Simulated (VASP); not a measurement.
A run of VASP 6.6.1 is set up as follows.

Contents of INCAR:

```
SYSTEM = DyAgH2
  PREC = Accurate
  ENCUT = 500
  EDIFF = 1E-7
  ISMEAR = 0
  SIGMA = 0.2
  LREAL = .False.
  LASPH = .True.
  NELM = 200
  ALGO = Normal
  ISIF = 3
  LWAVE = .False.
  LCHARG = .False.
  GGA = PE
  IBRION = 2
  NSW = 80
  EDIFFG = -0.025
  GGA_COMPAT = .False.
  NELMIN = 4
  LMAXMIX = 6
```

Contents of KPOINTS:

```
regular mesh
0
Gamma
  6 6 6
  0 0 0
```

File POSCAR:

```
DyAgH2
1.0
    0.0209091387     -4.3429143376     -0.0170241909
    4.4532021075     -0.0209091387     -0.0354498829
   -2.2822946543      2.2036369976      5.7169921978
Dy Ag H
2 2 4
Direct
   -0.0035007045      0.0152880437      0.0190759633
    0.7260823457      0.2467056259      0.4973955416
    0.4915176825      0.5104023568     -0.0003230300
    0.2625225682      0.7217150582      0.4917156925
    0.1927055878      0.1963948804      0.3986888306
    0.8059525695      0.7943624441      0.6001842576
    0.5526122551      0.0542179963      0.0841953609
    0.9721076957      0.4609135947      0.9090673835
```

Potentials or basis: VASP PAW PBE potentials, release 64 (Dy_3, Ag, H), 4f in core.

The run is started by

```bash
$ cat potpaw_PBE.64/Dy_3/POTCAR potpaw_PBE.64/Ag/POTCAR potpaw_PBE.64/H/POTCAR > POTCAR
$ mpirun -np 1 vasp_std > vasp.out
```

Q: What does it give for the relaxed volume?

A: 13.19 Å³/atom.

Q: What does it give for the relaxed cell?

A: a = 4.348 Å, b = 4.341 Å, c = 6.393 Å, α = 110.27°, β = 109.85°, γ = 90.03°.

Q: Predict the band gap on the k mesh.

A: Zero (bands 22 and 23 overlap by 1.63 eV).

Forces on the atoms (eV/Å):
```
Dy  -0.010 -0.001  0.003
Dy   0.016  0.011 -0.005
Ag  -0.002 -0.002  0.013
Ag   0.001 -0.016 -0.002
H    0.005 -0.007 -0.002
H    0.008  0.005 -0.017
H   -0.012 -0.003  0.000
H   -0.005  0.013  0.011
```

Caveat: spin-orbit coupling is left out, which moves the levels of the heavy elements; the 4f electrons are frozen in the core, so they carry no moment and show no levels. Spin polarisation is off, so any magnetic state and its effect on volume and gap are missing.

The PBE cell relaxation behind this (8 atoms in its input) took 25 min of wall time on one MPI rank of AMD EPYC 9R45 (Zen 5). The host was shared with other jobs, which can slow a run.
